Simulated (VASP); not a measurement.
Set up this calculation in VASP 6.6.1, as the native input.

* Task: electric field gradients
* Functional: PBE
* Potentials or basis: VASP PAW PBE potentials, release 64 (Fe)
* Cutoff: 520 eV
* k mesh: 17 × 17 × 10
* Occupations: fermi-dirac, width 0.08 eV
* Spin: no spin polarisation
* Dipole correction: no
* Further INCAR settings: ALGO = Normal; EDIFF = 1e-08; NBANDS = 15

The structure of Fe lies in POSCAR:

```
Fe
1.0
    2.4260165292      0.0000000000      0.0000000000
   -1.2130082646      2.1009919443      0.0000000000
    0.0000000000      0.0000000000      3.8290850949
Fe
2
Direct
    0.3333333333      0.6666666667      0.2500000000
    0.6666666667      0.3333333333      0.7500000000
```

This cell differs from its parent crystal: volume scaled by 0.99.

One way to write it, as run:

INCAR

```
PREC     = Accurate       # precision mode
ENCUT    = 520            # plane-wave cutoff, eV
EDIFF    = 1E-8           # SCF threshold, eV
ISMEAR   = -1             # smearing method
SIGMA    = 0.08           # smearing width, eV
LREAL    = F              # projectors in reciprocal space
LASPH    = T              # aspherical terms in the spheres
NELM     = 100            # most SCF steps
ALGO     = Normal         # electronic algorithm
ISIF     = 2              # what is computed and relaxed
LWAVE    = F              # write WAVECAR
LCHARG   = F              # write CHGCAR
GGA      = PE             # functional
LEFG     = T            
NBANDS   = 15             # bands
```

KPOINTS

```
Automatic mesh
0
Gamma
  17 17 10
```

Potentials or basis: VASP PAW PBE potentials, release 64 (Fe).

Run with:

```console
$ cat potpaw_PBE.64/Fe/POTCAR > POTCAR
$ mpirun -np 1 vasp_std > vasp.out
```

It gave:

* Pressure: 13.6 GPa
* Band gap on the k mesh: zero (band 8 reaches 8.30 eV, above the bottom of band 9 at 6.36 eV)

Caveat: without QUAD_EFG the Cq values of the log hold for a quadrupole moment of 1 mb, not for the nuclei; the run has no spin polarisation.

Wall time 39 s on 1 thread of AMD EPYC 7R13 Processor (Zen 3), on a shared host, peak memory 0.13 GiB.
